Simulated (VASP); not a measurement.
# LaO2F2 (I4/mmm) in VASP: notebook

The runs below take LaO2F2 through single point, relaxation of cell and atoms, with PBE.

Program: VASP 6.6.1. These are calculated values, not measurements. Logs are shortened: lines on timing, memory, paths and dates and some standing lists are left out, and cuts for length are marked.

### 1 The cell of the first run

The structure is tetragonal, space group I4/mmm (No. 139). The conventional cell has a = 4.419 Å, b = 4.419 Å, c = 6.890 Å, α = 90.00°, β = 90.00°, γ = 90.00°. Within 3.0 Å of La (site symmetry 4/mmm) lie 2 F at 2.25 Å and 8 O at 2.80 Å. O (site symmetry -4m2) has 4 F at 2.27 Å and 4 La at 2.80 Å within 3.0 Å. F (site symmetry 4mm) has 1 La at 2.25 Å and 4 O at 2.27 Å and 1 F at 2.38 Å within 3.0 Å.

The cell was generated, and may not be a known phase.

### 2 Single point, PBE

File INCAR:

```
SYSTEM = LaO2F2
PREC = Accurate ; ENCUT = 520
EDIFF = 1E-7 ; ISMEAR = 0
SIGMA = 0.1 ; LREAL = .False.
LASPH = .True. ; NELM = 80
ALGO = Normal ; ISIF = 2
LWAVE = .False. ; LCHARG = .False.
GGA = PE ; NBANDS = 26
```

File KPOINTS:

```
Automatic mesh
0
Gamma
  6 6 6
  0 0 0
```

File POSCAR:

```
LaO2F2
1.0
   -2.2096350089      2.2096350089      3.4448124765
    2.2096350089     -2.2096350089      3.4448124765
    2.2096350089      2.2096350089     -3.4448124765
La O F
1 2 2
Direct
    0.0000000000      0.0000000000      0.0000000000
    0.2500000000      0.7500000000      0.5000000000
    0.7500000000      0.2500000000      0.5000000000
    0.6730232472      0.6730232472      0.0000000000
    0.3269767528      0.3269767528      0.0000000000
```

Potentials or basis: VASP PAW PBE potentials, release 64 (La, O, F).

Launch:

```console
> cat potpaw_PBE.64/La/POTCAR potpaw_PBE.64/O/POTCAR potpaw_PBE.64/F/POTCAR > POTCAR
> mpirun -np 1 vasp_std > vasp.out
```

OUTCAR:

```text
SYSTEM = LaO2F2
   PREC = Accurate
   ENCUT = 520
   EDIFF = 1E-7
   ISMEAR = 0
   LREAL = .False.
   LASPH = .True.
   NELM = 80
   ISIF = 2
   GGA = PE

 ion  position               nearest neighbor table
   1  0.000  0.000  0.000-   4 2.25   5 2.25   2 2.80   3 2.80   2 2.80   3 2.80   3 2.80   2 2.80
                             3 2.80   2 2.80
   2  0.250  0.750  0.500-   1 2.80   1 2.80   1 2.80   1 2.80
   3  0.750  0.250  0.500-   1 2.80   1 2.80   1 2.80   1 2.80
   4  0.673  0.673  0.000-   1 2.25
   5  0.327  0.327  0.000-   1 2.25

  LATTYP: Found a body centered tetragonal cell.
 ALAT       =     4.4192700178
 C/A-ratio  =     1.5589961521

  Lattice vectors:

 A1 = (  -2.2096350089,   2.2096350089,   3.4448124765)
 A2 = (   2.2096350089,  -2.2096350089,   3.4448124765)
 A3 = (   2.2096350089,   2.2096350089,  -3.4448124765)

Analysis of symmetry for initial positions (statically):
=====================================================================
 Subroutine PRICEL returns:
 Original cell was already a primitive cell.

 Routine SETGRP: Setting up the symmetry group for a
 body centered tetragonal supercell.

 Subroutine GETGRP returns: Found 16 space group operations
 (whereof 16 operations were pure point group operations)
 out of a pool of 16 trial point group operations.

The static configuration has the point symmetry D_4h.

Analysis of symmetry for dynamics (positions and initial velocities):
=====================================================================
 Subroutine PRICEL returns:
 Original cell was already a primitive cell.

 Routine SETGRP: Setting up the symmetry group for a
 body centered tetragonal supercell.

 Subroutine GETGRP returns: Found 16 space group operations
 (whereof 16 operations were pure point group operations)
 out of a pool of 16 trial point group operations.

The dynamic configuration has the point symmetry D_4h.

 Subroutine INISYM returns: Found 16 space group operations
 (whereof 16 operations are pure point group operations),
 and found     1 'primitive' translations

----------------------------------------------------------------------------------------

                                     Primitive cell

[... 94 lines left out ...]
   ENCUT  =  520.0 eV  38.22 Ry    6.18 a.u.   8.65  8.65  8.65*2*pi/ulx,y,z
   NELM   =     80;   NELMIN=  2; NELMDL= -5     # of ELM steps
   EDIFF  = 0.1E-06   stopping-criterion for ELM
   LREAL  =      F    real-space projection
   EDIFFG = 0.1E-05   stopping-criterion for IOM
   NSW    =      0    number of steps for IOM
   IBRION =     -1    ionic relax: 0-MD 1-quasi-New 2-CG
   NFREE  =      0    steps in history (QN), initial steepest desc. (CG)
   ISIF   =      2    stress and relaxation
   ISYM   =      2    0-nonsym 1-usesym 2-fastsym
   POTIM  = 0.5000    time-step for ionic-motion
   TEBEG  =    0.0;   TEEND  =   0.0 temperature during run
   PSTRESS=    0.0 pullay stress
   NELECT =      37.0000    total number of electrons
   NUPDOWN=      -1.0000    fix difference up-down
   EMIN   =  10.00;   EMAX   =-10.00  energy-range for DOS
   EFERMI =   0.00;   METHOD = LEGACY
   ISMEAR =     0;   SIGMA  =   0.10  broadening in eV -4-tet -1-fermi 0-gaus
   EFERMI_NEDOS =   21; number of points for ismear=-14 and -15
   IALGO  =     38    algorithm
   IMIX   =      4    mixing-type and parameters
     AMIX     =   0.40;   BMIX     =  1.00
     AMIX_MAG =   1.60;   BMIX_MAG =  1.00
  volume/ion in A,a.u.               =      13.46        90.80
  Fermi-wavevector in a.u.,A,eV,Ry     =   1.341281  2.534654 24.477362  1.799035
  Thomas-Fermi vector in A             =   2.469527
   LORBIT       =      0    0 simple, 1 ext, 2 COOP (PROOUT), +10 PAW based schemes
   GGA     = PE    functional components
   LHFCALC =     F    Hartree Fock is set to
   AEXX    =    0.0000 exact exchange contribution
   IVDW    =     0    specifies the selected vdW correction
   LEPSILON=     F    determine dielectric tensor
   LRPA    =     F    only Hartree local field effects (RPA)
 non-spin polarized calculation
 Gauss-broadening in eV      SIGMA  =   0.10
  energy-cutoff  :      520.00
  volume of cell :       67.28
 maximum number of plane-waves:      1841
 NGX is ok and might be reduce to    36

 number of electron      37.0000009 magnetization

 Free energy of the ion-electron system (eV)
  ---------------------------------------------------
  ext. energy  EPLUGINS =         0.00000000
  ---------------------------------------------------
  free energy    TOTEN  =       -25.69554681 eV

  energy without entropy =      -25.65796720  energy(sigma->0) =      -25.67675701

 E-fermi :   3.5239     XC(G=0): -10.3016

 val. band max:        3.5151521702   @ k =  -0.3333   0.5000   0.1667
 cond. band min:       3.5245353129   @ k =  -0.3333  -0.3333   0.1667
 fundamental gap:      0.0093831428
 Fermi energy:         3.5238629280

 k-point     1 :       0.0000    0.0000    0.0000
  band No.  band energies     occupation
      1     -27.2136      2.00000
      2     -18.8288      2.00000
      3     -18.6358      2.00000
      4     -12.2454      2.00000
      5     -12.1771      2.00000
      6     -10.6829      2.00000
[... 685 lines left out ...]
     25       7.8909      0.00000
     26       7.9142      0.00000

 [... further k-points ...]

------------------------ aborting loop because EDIFF is reached ----------------------------------------

  FORCE on cell =-STRESS in cart. coord.  units (eV):
  Direction    XX          YY          ZZ          XY          YZ          ZX
  --------------------------------------------------------------------------------------
  -------------------------------------------------------------------------------------
  Total       -0.1293996     -0.1293996     -0.1164148      0.0000000      0.0000000      0.0000000
  in kB       -3.0816047     -3.0816047     -2.7723767      0.0000000      0.0000000      0.0000000
  external PRESSURE =      -2.9785287 kB  Pullay stress =       0.0000000 kB

 VOLUME and BASIS-vectors are now :
 -----------------------------------------------------------------------------
  energy-cutoff  :      520.00
  volume of cell :       67.28
      direct lattice vectors                 reciprocal lattice vectors
    -2.209635009  2.209635009  3.444812477     0.000000000  0.226281715  0.145145782
     2.209635009 -2.209635009  3.444812477     0.226281715  0.000000000  0.145145782
     2.209635009  2.209635009 -3.444812477     0.226281715  0.226281715  0.000000000

 POSITION                                       TOTAL-FORCE (eV/Angst)
 -----------------------------------------------------------------------------------
      0.00000      0.00000      0.00000         0.000000      0.000000     -0.000000
      2.20964     -0.00000      1.72241         0.000000      0.000000     -0.000000
     -0.00000      2.20964      1.72241         0.000000      0.000000     -0.000000
      0.00000      0.00000      4.63688        -0.000000     -0.000000      0.002489
      0.00000      0.00000      2.25275         0.000000      0.000000     -0.002489
 -----------------------------------------------------------------------------------
    total drift:                               -0.000000      0.000000      0.000000

  FREE ENERGIE OF THE ION-ELECTRON SYSTEM (eV)
  ---------------------------------------------------
  free  energy   TOTEN  =       -25.6955468138 eV

  energy  without entropy=      -25.6579671967  energy(sigma->0) =      -25.67675701
```

Run time: 27 s. Hardware: 1 thread of Intel Xeon 6975P-C (Granite Rapids), shared host; peak memory 0.24 GiB.

Results:

* Free energy: -25.6955 eV
* Pressure: -0.3 GPa
* Band gap on the k mesh: zero (an odd number of electrons rules out a gap without spin polarisation)

Forces on the atoms (eV/Å):
```
La   0.000  0.000  0.000
O    0.000  0.000  0.000
O    0.000  0.000  0.000
F    0.000  0.000  0.002
F    0.000  0.000 -0.002
```

Caveat: spin-orbit coupling is left out, which moves the levels of the heavy elements; an odd number of electrons without spin polarisation forces a metal; a magnetic or distorted state may lie lower.

### 3 Single point, PBE

This run uses another cell than the first one, of 14.39 Å³/atom.

File INCAR:

```
SYSTEM = LaO2F2
PREC     = Accurate       ! precision mode
ENCUT    = 520            ! plane-wave cutoff, eV
EDIFF    = 1E-7           ! SCF threshold, eV
ISMEAR   = 0              ! smearing method
SIGMA    = 0.1            ! smearing width, eV
LREAL    = .FALSE.        ! projectors in reciprocal space
LASPH    = .TRUE.         ! aspherical terms in the spheres
NELM     = 80             ! most SCF steps
ALGO     = Normal         ! electronic algorithm
ISIF     = 2              ! what is computed and relaxed
LWAVE    = .FALSE.        ! write WAVECAR
LCHARG   = .TRUE.         ! write CHGCAR
GGA      = PE             ! functional
LELF     = .TRUE.         ! ELF
LVHAR    = .TRUE.       
NBANDS   = 26             ! bands
```

File KPOINTS:

```
regular mesh
0
G
  6 6 6
  0 0 0
```

File POSCAR:

```
LaO2F2
1.0
   -1.9550303500      1.9550303500      4.7068556400
    1.9550303500     -1.9550303500      4.7068556400
    1.9550303500      1.9550303500     -4.7068556400
La O F
1 2 2
Direct
    0.0000000000      0.0000000000      0.0000000000
    0.2500000000      0.7500000000      0.5000000000
    0.7500000000      0.2500000000      0.5000000000
    0.6277631500      0.6277631500      0.0000000000
    0.3722368500      0.3722368500      0.0000000000
```

Potentials or basis: VASP PAW PBE potentials, release 64 (La, O, F).

Launch:

```console
> cat potpaw_PBE.64/La/POTCAR potpaw_PBE.64/O/POTCAR potpaw_PBE.64/F/POTCAR > POTCAR
> mpirun -np 1 vasp_std > vasp.out
```

Run time: 62 s. Hardware: 1 thread of Intel Xeon 6975P-C (Granite Rapids), shared host; peak memory 0.3 GiB.

It converged, with:

```
Free energy            : -22.4569 eV
Pressure               : -9.5 GPa
Largest force          : 2.209 eV/Å
Band gap on the k mesh : zero (an odd number of electrons rules out a gap without spin polarisation)
```

Forces on the atoms (eV/Å):
```
La   0.000  0.000  0.000
O    0.000  0.000  0.000
O    0.000  0.000  0.000
F    0.000  0.000 -2.209
F    0.000  0.000  2.209
```

Stress tensor (GPa, compression positive):
```
 -4.31   0.00   0.00
  0.00  -4.31   0.00
  0.00   0.00 -19.82
```

Levels at points of the mesh, in eV from the Fermi level:
| k point | band 16 | band 17 | band 18 | band 19 | band 20 | band 21 |
| --- | --- | --- | --- | --- | --- | --- |
| (0.00, 0.00, 0.00) | -1.19 | -0.09 | -0.09 | 0.30 | 0.30 | 1.93 |
| (0.50, 0.00, 0.00) | -0.55 | -0.39 | -0.36 | -0.15 | -0.05 | 1.81 |
| (0.50, 0.50, 0.00) | -0.15 | -0.09 | -0.01 | 0.14 | 0.15 | 1.87 |
| (0.50, 0.50, 0.50) | -1.17 | -0.39 | -0.39 | 0.15 | 0.15 | 1.47 |

Caveat: the stress differs along the axes, from -20 to -4 GPa; spin-orbit coupling is left out, which moves the levels of the heavy elements; an odd number of electrons without spin polarisation forces a metal; a magnetic or distorted state may lie lower.

### 4 Relaxation of cell and atoms, PBE

This run uses another cell than the first one, of 14.39 Å³/atom.

File INCAR:

```
SYSTEM = LaO2F2
ALGO     = Normal         ! electronic algorithm
EDIFF    = 1E-6           ! SCF threshold, eV
EDIFFG   = -0.04          ! ionic threshold
ENCUT    = 600            ! plane-wave cutoff, eV
GGA      = PE             ! functional
IBRION   = 2              ! ionic algorithm
ISIF     = 3              ! what is computed and relaxed
ISMEAR   = 0              ! smearing method
LASPH    = .TRUE.         ! aspherical terms in the spheres
LCHARG   = .FALSE.        ! write CHGCAR
LREAL    = .FALSE.        ! projectors in reciprocal space
LWAVE    = .FALSE.        ! write WAVECAR
NELM     = 100            ! most SCF steps
NSW      = 90             ! ionic steps
PREC     = Accurate       ! precision mode
SIGMA    = 0.1            ! smearing width, eV
```

File KPOINTS:

```
k-points
0
G
  6 6 6
  0 0 0
```

POSCAR is that of step 3.

Potentials or basis: VASP PAW PBE potentials, release 64 (La, O, F).

Launch:

```console
> cat potpaw_PBE.64/La/POTCAR potpaw_PBE.64/O/POTCAR potpaw_PBE.64/F/POTCAR > POTCAR
> mpirun -np 1 vasp_std > vasp.out
```

OUTCAR:

```text
SYSTEM = LaO2F2
   EDIFF = 1E-6
   EDIFFG = -0.04
   ENCUT = 600
   GGA = PE
   IBRION = 2
   ISIF = 3
   ISMEAR = 0
   LASPH = .TRUE.
   LREAL = .FALSE.
   NELM = 100
   NSW = 90
   PREC = Accurate

 ion  position               nearest neighbor table
   1  0.000  0.000  0.000-
   2  0.250  0.750  0.500-
   3  0.750  0.250  0.500-
   4  0.628  0.628  0.000-
   5  0.372  0.372  0.000-

  LATTYP: Found a body centered tetragonal cell.
 ALAT       =     3.9100607000
 C/A-ratio  =     2.4075614171

  Lattice vectors:

 A1 = (  -1.9550303500,   1.9550303500,   4.7068556400)
 A2 = (   1.9550303500,  -1.9550303500,   4.7068556400)
 A3 = (   1.9550303500,   1.9550303500,  -4.7068556400)

Analysis of symmetry for initial positions (statically):
=====================================================================
[... 900 lines left out ...]
     22       6.4385      0.00000

 [... further k-points ...]

[... ionic steps 4 to 25 ...]

--------------------------------------- Ionic step       26  -------------------------------------------

 number of electron      37.0000000 magnetization

------------------------ aborting loop because EDIFF is reached ----------------------------------------
[... 73 lines left out ...]
--------------------------------------- Ionic step       28  -------------------------------------------

 number of electron      37.0000000 magnetization

 Free energy of the ion-electron system (eV)
  ---------------------------------------------------
  ext. energy  EPLUGINS =         0.00000000
  ---------------------------------------------------
  free energy    TOTEN  =       -25.69850984 eV

  energy without entropy =      -25.66137650  energy(sigma->0) =      -25.67994317

 E-fermi :   3.6113     XC(G=0): -10.3370

 val. band max:        3.6103097163   @ k =  -0.3333  -0.3333   0.1667
 cond. band min:       3.6235432246   @ k =  -0.1667   0.1667   0.0000
 fundamental gap:      0.0132335083
 Fermi energy:         3.6113267794

 k-point     1 :       0.0000    0.0000    0.0000
  band No.  band energies     occupation
      1     -27.1366      2.00000
      2     -18.7805      2.00000
      3     -18.5764      2.00000
      4     -12.1752      2.00000
      5     -12.1120      2.00000
      6     -10.6033      2.00000
[... 623 lines left out ...]
  FREE ENERGIE OF THE ION-ELECTRON SYSTEM (eV)
  ---------------------------------------------------
  free  energy   TOTEN  =       -25.6985098362 eV

  energy  without entropy=      -25.6613765016  energy(sigma->0) =      -25.67994317

 reached required accuracy - stopping structural energy minimisation
```

It took 16 min on 1 thread of Intel Xeon 6975P-C (Granite Rapids), shared host; peak memory 0.43 GiB.

Results:

```
Free energy                           : -25.6985 eV
Relaxed volume                        : 13.37 Å³/atom
Relaxed cell                          : a = 4.645 Å, b = 4.645 Å, c = 4.645 Å, α = 123.43°, β = 123.43°, γ = 84.16°
Space group after relaxing (to 0.1 Å) : I4/mmm (No. 139)
Energy gained by relaxing             : 647.6 meV/atom
Ionic steps                           : 28
Pressure after relaxing               : -0.1 GPa
Largest force after relaxing          : 0.017 eV/Å
Band gap on the k mesh                : zero (an odd number of electrons rules out a gap without spin polarisation)
```

Forces on the atoms (eV/Å):
```
La   0.000  0.000  0.000
O    0.000  0.000  0.000
O    0.000  0.000  0.000
F    0.000  0.000 -0.017
F    0.000  0.000  0.017
```

The path:
```csv
step,energy change (eV),largest force (eV/Å),pressure (GPa),volume (Å³)
1,0.0000,2.2092,-9.58,71.96
2,-0.9325,0.8912,-1.62,63.26
3,-1.0131,0.0149,3.79,60.27
4,-1.0137,0.1029,3.12,60.58
5,-1.0995,0.5076,0.69,62.22
6,-1.1326,1.9273,-2.99,66.11
7,-1.1519,1.3551,-1.86,64.55
8,-1.1962,1.4649,-2.34,64.98
9,-1.3297,1.8573,-3.47,66.19
10,-1.5163,2.6804,-4.55,68.23
11,-1.6131,2.7367,-4.63,68.31
12,-1.9021,3.4265,-4.17,68.46
13,-2.3138,3.2191,0.96,68.28
14,-2.4709,1.1735,3.05,68.57
15,-2.4710,1.1202,3.09,68.57
16,-2.6869,0.9678,1.15,69.00
17,-3.0718,0.7464,-3.53,70.17
18,-2.9438,0.6840,-7.96,72.00
19,-3.1462,0.6651,-5.67,70.92
20,-3.1461,0.6630,-5.43,70.85
21,-3.2022,0.3766,-3.54,69.38
22,-3.2363,0.0521,-0.49,67.36
23,-3.2367,0.1066,-0.10,67.12
24,-3.2367,0.0898,-0.20,67.19
25,-3.2374,0.0568,-0.23,67.11
26,-3.2377,0.0106,-0.28,66.93
27,-3.2378,0.0106,-0.27,66.98
28,-3.2379,0.0170,-0.08,66.83
```

Final structure:
```cif
data_structure
_symmetry_space_group_name_H-M 'P 1'
_symmetry_Int_Tables_number 1
_cell_length_a 4.6454
_cell_length_b 4.6454
_cell_length_c 4.6454
_cell_angle_alpha 123.428
_cell_angle_beta 123.428
_cell_angle_gamma 84.159
_cell_volume 66.83
loop_
_atom_site_label
_atom_site_type_symbol
_atom_site_fract_x
_atom_site_fract_y
_atom_site_fract_z
_atom_site_occupancy
La1 La 0.00000 0.00000 0.00000 1
O1 O 0.25000 0.75000 0.50000 1
O2 O 0.75000 0.25000 0.50000 1
F1 F 0.67311 0.67311 0.00000 1
F2 F 0.32689 0.32689 0.00000 1
```

Caveat: spin-orbit coupling is left out, which moves the levels of the heavy elements; an odd number of electrons without spin polarisation forces a metal; a magnetic or distorted state may lie lower.

### 5 The runs side by side

| task | cell | cutoff (eV) | gap on the mesh (eV) | pressure (GPa) | largest force (eV/Å) |
| --- | --- | --- | --- | --- | --- |
| single point | a = 4.651 Å, angles 123.3, 123.3, 84.4°, 5 atoms, atomic positions A | 520 | none | -0.3 | - |
| single point | a = 5.459 Å, angles 138.0, 138.0, 60.9°, 5 atoms, atomic positions B | 520 | none | -9.5 | 2.21 |
| relaxation of cell and atoms | relaxed from a = 5.459 Å, angles 138.0, 138.0, 60.9°, 5 atoms, atomic positions B | 600 | none | -0.1 | 0.02 |

Alike in all rows: level PBE; potentials or basis VASP PAW PBE potentials, release 64 (La, O, F); no spin polarisation; k mesh 6 × 6 × 6; smearing gaussian 0.1 eV.

Caveats: spin-orbit coupling is left out, which moves the levels of the heavy elements; an odd number of electrons without spin polarisation forces a metal; a magnetic or distorted state may lie lower; the stress differs along the axes, from -20 to -4 GPa (at least some runs).

Absolute energies hang on the potentials; compare differences alone.
